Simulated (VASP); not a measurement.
# BaTiO3 (Amm2) in VASP: a series of runs, part 2 of 2

VASP 6.6.1. Earlier steps stand in the parts before.

### Step 4. Electric field gradients, PBE (13.38 Å³/atom)

This run uses another cell than the first one, of 13.38 Å³/atom.

Contents of INCAR:

```
SYSTEM = BaTiO3
PREC = Accurate
ENCUT = 520
EDIFF = 1E-8
ISMEAR = -1
SIGMA = 0.05
LREAL = .FALSE.
LASPH = .TRUE.
NELM = 100
ALGO = Normal
ISIF = 2
LWAVE = .FALSE.
LCHARG = .FALSE.
GGA = PE
LEFG = .TRUE.
NBANDS = 28
```

Contents of KPOINTS:

```
regular mesh
0
G
  8 8 8
  0 0 0
```

Contents of POSCAR:

```
BaTiO3
1.0
    4.0365283808      0.0000000000      0.0000000000
    0.0000000000      2.8743838866      2.8832490314
    0.0000000000     -2.8743838866      2.8832490314
Ba Ti O
1 1 3
Direct
    0.0000000000      0.0000000000      0.0000000000
    0.5000000000      0.5079000000      0.5079000000
    0.0000000000      0.4921000000      0.4921000000
    0.5000000000      0.5025100000      0.9937100000
    0.5000000000      0.9937100000      0.5025100000
```

Potentials or basis: VASP PAW PBE potentials, release 64 (Ba_sv, Ti_sv, O).

The run is started by

```sh
cat potpaw_PBE.64/Ba_sv/POTCAR potpaw_PBE.64/Ti_sv/POTCAR potpaw_PBE.64/O/POTCAR > POTCAR
mpirun -np 1 vasp_std > vasp.out
```

OUTCAR:

```text
SYSTEM = BaTiO3
   PREC = Accurate
   ENCUT = 520
   EDIFF = 1E-8
   ISMEAR = -1
   LREAL = .FALSE.
   LASPH = .TRUE.
   NELM = 100
   ISIF = 2
   GGA = PE

 ion  position               nearest neighbor table
   1  0.000  0.000  0.000-   3 2.84   4 2.86   5 2.86   4 2.86   5 2.86   4 2.87   5 2.87   5 2.87
                             4 2.87   3 2.87   3 2.87   3 2.93   2 3.48   2 3.48   2 3.51   2 3.51
   2  0.500  0.508  0.508-   4 1.98   5 1.98   3 2.02   3 2.02   5 2.09   4 2.09   1 3.48   1 3.48
                             1 3.51   1 3.51   1 3.51   1 3.51   1 3.56   1 3.56
   3  0.000  0.492  0.492-   2 2.02   2 2.02   1 2.84   1 2.87   1 2.87   1 2.93
   4  0.500  0.503  0.994-   2 1.98   2 2.09   1 2.86   1 2.86   1 2.87   1 2.87
   5  0.500  0.994  0.503-   2 1.98   2 2.09   1 2.86   1 2.86   1 2.87   1 2.87

  LATTYP: Found a base centered orthorhombic cell.
[... 984 lines left out ...]
   4     -14.803     6.914     7.889     0.000     0.000   -20.766
   5     -14.803     6.914     7.889    -0.000     0.000    20.766
---------------------------------------------------------------------

 Electric field gradients after diagonalization (V/A^2)
 (convention: |V_zz| > |V_xx| > |V_yy|)
----------------------------------------------------------------------
 ion       V_xx      V_yy      V_zz     asymmetry (V_yy - V_xx)/ V_zz
----------------------------------------------------------------------
   1       0.680     0.557    -1.237       0.100
   2       2.887     2.640    -5.528       0.045
   3     -14.225   -13.377    27.602       0.031
   4     -14.803   -13.370    28.173       0.051
   5     -14.803   -13.370    28.173       0.051
----------------------------------------------------------------------

           NMR quadrupolar parameters

 Cq : quadrupolar parameter    Cq=e*Q*V_zz/h
 eta: asymmetry parameters     (V_yy - V_xx)/ V_zz
 Q  : nuclear electric quadrupole moment in mb (millibarn)
----------------------------------------------------------------------
 ion       Cq(MHz)       eta       Q (mb)
----------------------------------------------------------------------
   1      -0.003       0.100       1.000
   2      -0.013       0.045       1.000
   3       0.067       0.031       1.000
   4       0.068       0.051       1.000
   5       0.068       0.051       1.000
----------------------------------------------------------------------
```

OSZICAR:

```text
N       E                     dE             d eps       ncg     rms          rms(c)
DAV:   1     0.432688489736E+03    0.43269E+03   -0.20648E+04  5880   0.153E+03
DAV:   2    -0.323196524502E+01   -0.43592E+03   -0.41403E+03  6680   0.424E+02
DAV:   3    -0.489087702558E+02   -0.45677E+02   -0.45259E+02  8200   0.135E+02
DAV:   4    -0.510639056067E+02   -0.21551E+01   -0.21503E+01  8892   0.252E+01
[... 11 lines left out ...]
DAV:  16    -0.399835093209E+02    0.17937E-05   -0.69389E-06  6728   0.259E-02    0.330E-03
DAV:  17    -0.399835093682E+02   -0.47239E-07   -0.47739E-07  7328   0.624E-03    0.241E-03
DAV:  18    -0.399835092469E+02    0.12124E-06   -0.20829E-07  8856   0.370E-03    0.763E-04
DAV:  19    -0.399835092341E+02    0.12813E-07   -0.11191E-08  4860   0.945E-04    0.450E-04
DAV:  20    -0.399835092245E+02    0.96225E-08   -0.90334E-09  4756   0.881E-04
   1 F= -.39983509E+02 E0= -.39983509E+02  d E =-.247355E-08
```

stdout:

```text
POSCAR found type information on POSCAR BaTiO
 POSCAR found :  3 types and       5 ions
 scaLAPACK will be used
 LDA part: xc-table for (Slater+PW92), standard interpolation
 POSCAR, INCAR and KPOINTS ok, starting setup
 FFT: planning ... GRIDC
 FFT: planning ... GRID_SOFT
 FFT: planning ... GRID
 WAVECAR not read
 entering main loop
ion   1

ion   2

ion   3

ion   4

ion   5
```

It took 3.8 min on 1 thread of Intel Xeon Platinum 8259CL at 2.50GHz (Skylake/Cascade Lake), shared host; peak memory 0.31 GiB.

What came out:

| Item | Value |
| --- | --- |
| Free energy | -39.9835 eV |
| Pressure | -2.7 GPa |
| Largest force | 0.308 eV/Å |
| Band gap on the k mesh | 1.71 eV (least direct gap 1.92 eV) |
| Largest electric field gradient by atom | Ba -1.2; Ti -5.5; O +27.6, +28.2 (each value once) V/Å² |

Forces on the atoms (eV/Å):
```
Ba   0.000  0.000  0.084
Ti   0.000  0.000  0.308
O    0.000  0.000  0.110
O    0.000  0.088 -0.251
O    0.000 -0.088 -0.251
```

Electric field gradients, principal values (V/Å²):
```csv
atom,least,middle,greatest (by size)
1 Ba,0.557,0.680,-1.237
2 Ti,2.640,2.887,-5.528
3 O,-13.377,-14.225,27.602
4 O,-13.370,-14.803,28.173
5 O,-13.370,-14.803,28.173
```

Caveat: without QUAD_EFG the Cq values of the log hold for a quadrupole moment of 1 mb, not for the nuclei; spin-orbit coupling is left out, which moves the levels of the heavy elements. A k mesh can miss the band edges.

### Step 5. Electric field gradients, PBE (13.38 Å³/atom)

This run uses another cell than the first one, of 13.38 Å³/atom.

Contents of INCAR:

```
ALGO = Normal ; EDIFF = 1E-8
ENCUT = 520 ; GGA = PE
ISIF = 2 ; ISMEAR = -1
LASPH = True ; LCHARG = False
LEFG = True ; LREAL = False
LWAVE = False ; NBANDS = 28
NELM = 60 ; PREC = Accurate
SIGMA = 0.05
```

Contents of KPOINTS:

```
k-points
0
Gamma
  8 8 8
```

POSCAR is that of step 4.

Potentials or basis: VASP PAW PBE potentials, release 64 (Ba_sv, Ti_sv, O).

The run is started by

```sh
cat potpaw_PBE.64/Ba_sv/POTCAR potpaw_PBE.64/Ti_sv/POTCAR potpaw_PBE.64/O/POTCAR > POTCAR
mpirun -np 1 vasp_std > vasp.out
```

OUTCAR:

```text
EDIFF = 1E-8
   ENCUT = 520
   GGA = PE
   ISIF = 2
   ISMEAR = -1
   LASPH = True
   LREAL = False
   NELM = 60
   PREC = Accurate

 ion  position               nearest neighbor table
   1  0.000  0.000  0.000-   3 2.84   4 2.86   5 2.86   4 2.86   5 2.86   4 2.87   5 2.87   5 2.87
                             4 2.87   3 2.87   3 2.87   3 2.93   2 3.48   2 3.48   2 3.51   2 3.51
   2  0.500  0.508  0.508-   4 1.98   5 1.98   3 2.02   3 2.02   5 2.09   4 2.09   1 3.48   1 3.48
                             1 3.51   1 3.51   1 3.51   1 3.51   1 3.56   1 3.56
   3  0.000  0.492  0.492-   2 2.02   2 2.02   1 2.84   1 2.87   1 2.87   1 2.93
   4  0.500  0.503  0.994-   2 1.98   2 2.09   1 2.86   1 2.86   1 2.87   1 2.87
   5  0.500  0.994  0.503-   2 1.98   2 2.09   1 2.86   1 2.86   1 2.87   1 2.87

  LATTYP: Found a base centered orthorhombic cell.
 ALAT       =     5.7487677732
 B/A-ratio  =     1.0030841896
 C/A-ratio  =     0.7021554079

  Lattice vectors:

 A1 = (   0.0000000000,   2.8743838866,  -2.8832490314)
 A2 = (   0.0000000000,   2.8743838866,   2.8832490314)
 A3 = (   4.0365283808,   0.0000000000,   0.0000000000)

Analysis of symmetry for initial positions (statically):
=====================================================================
 Subroutine PRICEL returns:
 Original cell was already a primitive cell.

 Routine SETGRP: Setting up the symmetry group for a
 base centered orthorhombic supercell.

 Subroutine GETGRP returns: Found  4 space group operations
 (whereof  4 operations were pure point group operations)
 out of a pool of  8 trial point group operations.

The static configuration has the point symmetry C_2v.

[... 922 lines left out ...]
  --------------------------------------------------------------------------------------
  -------------------------------------------------------------------------------------
  Total       -0.8778894     -1.1056556     -1.3789826      0.0000000      0.0000000      0.0000000
  in kB      -21.0225534    -26.4768022    -33.0220808      0.0000000      0.0000000      0.0000000
  external PRESSURE =     -26.8404788 kB  Pullay stress =       0.0000000 kB

 VOLUME and BASIS-vectors are now :
 -----------------------------------------------------------------------------
  energy-cutoff  :      520.00
  volume of cell :       66.91
      direct lattice vectors                 reciprocal lattice vectors
     4.036528381  0.000000000  0.000000000     0.247737636  0.000000000  0.000000000
     0.000000000  2.874383887  2.883249031     0.000000000  0.173950321  0.173415475
     0.000000000 -2.874383887  2.883249031     0.000000000 -0.173950321  0.173415475

 POSITION                                       TOTAL-FORCE (eV/Angst)
 -----------------------------------------------------------------------------------
      0.00000      0.00000      0.00000         0.000000     -0.000000      0.083993
      2.01826      0.00000      2.92880         0.000000     -0.000000      0.307663
      0.00000      0.00000      2.83769         0.000000     -0.000000      0.110188
      2.01826     -1.41190      4.31397         0.000000      0.088457     -0.250922
      2.01826      1.41190      4.31397         0.000000     -0.088457     -0.250922
 -----------------------------------------------------------------------------------
    total drift:                                0.000000     -0.000000     -0.000388

  FREE ENERGIE OF THE ION-ELECTRON SYSTEM (eV)
  ---------------------------------------------------
  free  energy   TOTEN  =       -39.9835092245 eV

  energy  without entropy=      -39.9835092220  energy(sigma->0) =      -39.98350922

 Electric field gradients (V/A^2)
---------------------------------------------------------------------
 ion       V_xx      V_yy      V_zz      V_xy      V_xz      V_yz
---------------------------------------------------------------------
   1       0.680    -1.237     0.557     0.000    -0.000    -0.000
   2      -5.528     2.887     2.640    -0.000    -0.000    -0.000
   3      27.602   -13.377   -14.225     0.000     0.000    -0.000
   4     -14.803     6.914     7.889     0.000     0.000   -20.766
   5     -14.803     6.914     7.889    -0.000     0.000    20.766
---------------------------------------------------------------------

 Electric field gradients after diagonalization (V/A^2)
 (convention: |V_zz| > |V_xx| > |V_yy|)
----------------------------------------------------------------------
 ion       V_xx      V_yy      V_zz     asymmetry (V_yy - V_xx)/ V_zz
----------------------------------------------------------------------
   1       0.680     0.557    -1.237       0.100
   2       2.887     2.640    -5.528       0.045
   3     -14.225   -13.377    27.602       0.031
   4     -14.803   -13.370    28.173       0.051
   5     -14.803   -13.370    28.173       0.051
----------------------------------------------------------------------

           NMR quadrupolar parameters

 Cq : quadrupolar parameter    Cq=e*Q*V_zz/h
 eta: asymmetry parameters     (V_yy - V_xx)/ V_zz
 Q  : nuclear electric quadrupole moment in mb (millibarn)
----------------------------------------------------------------------
 ion       Cq(MHz)       eta       Q (mb)
----------------------------------------------------------------------
   1      -0.003       0.100       1.000
   2      -0.013       0.045       1.000
   3       0.067       0.031       1.000
   4       0.068       0.051       1.000
   5       0.068       0.051       1.000
----------------------------------------------------------------------
```

Wall time 3.7 min (1 thread of Intel Xeon Platinum 8259CL at 2.50GHz (Skylake/Cascade Lake), shared host); peak memory 0.31 GiB.

Results:

| Quantity | Value |
| --- | --- |
| Free energy | -39.9835 eV |
| Pressure | -2.7 GPa |
| Largest force | 0.308 eV/Å |
| Band gap on the k mesh | 1.71 eV (least direct gap 1.92 eV) |
| Largest electric field gradient by atom | Ba -1.2; Ti -5.5; O +27.6, +28.2 (each value once) V/Å² |

Forces in eV/Å, atoms in the order of the input:
```
Ba   0.000  0.000  0.084
Ti   0.000  0.000  0.308
O    0.000  0.000  0.110
O    0.000  0.088 -0.251
O    0.000 -0.088 -0.251
```

Stress tensor (GPa, compression positive):
```
-2.10  0.00  0.00
 0.00 -2.65  0.00
 0.00  0.00 -3.30
```

Electric field gradients, principal values (V/Å²):
```tsv
atom	least	middle	greatest (by size)
1 Ba	0.557	0.680	-1.237
2 Ti	2.640	2.887	-5.528
3 O	-13.377	-14.225	27.602
4 O	-13.370	-14.803	28.173
5 O	-13.370	-14.803	28.173
```

Caveat: without QUAD_EFG the Cq values of the log hold for a quadrupole moment of 1 mb, not for the nuclei; spin-orbit coupling is left out, which moves the levels of the heavy elements. A k mesh can miss the band edges.

### Step 6. The runs side by side

| potentials or basis | cell | cutoff (eV) | gap on the mesh (eV) | pressure (GPa) | largest force (eV/Å) |
| --- | --- | --- | --- | --- | --- |
| VASP PAW PBE potentials, release 64 (Ba_sv, Ti_sv, O) | a = 3.984, b = 4.039, c = 4.039 Å, angles 89.3, 90.0, 90.0°, 5 atoms | 520 | 1.75 | 2.0 | 0.24 |
| VASP PAW PBE potentials, release 64 (Ba_sv, Ti_sv, O_h) | a = 4.062, b = 4.097, c = 4.097 Å, angles 89.8, 90.0, 90.0°, 5 atoms | 1000 | 1.68 | -5.3 | 0.37 |
| VASP PAW PBE potentials, release 64 (Ba_sv, Ti_sv, O) | a = 4.037, b = 4.071, c = 4.071 Å, angles 89.8, 90.0, 90.0°, 5 atoms | 520 | 1.71 | -2.7 | 0.31 |

Alike in all rows: task electric field gradients; level PBE; no spin polarisation; k mesh 8 × 8 × 8; smearing fermi-dirac 0.05 eV.

Caveats: spin-orbit coupling is left out, which moves the levels of the heavy elements; the cell stands under tension (at least some runs).

Absolute energies hang on the potentials; compare differences alone.
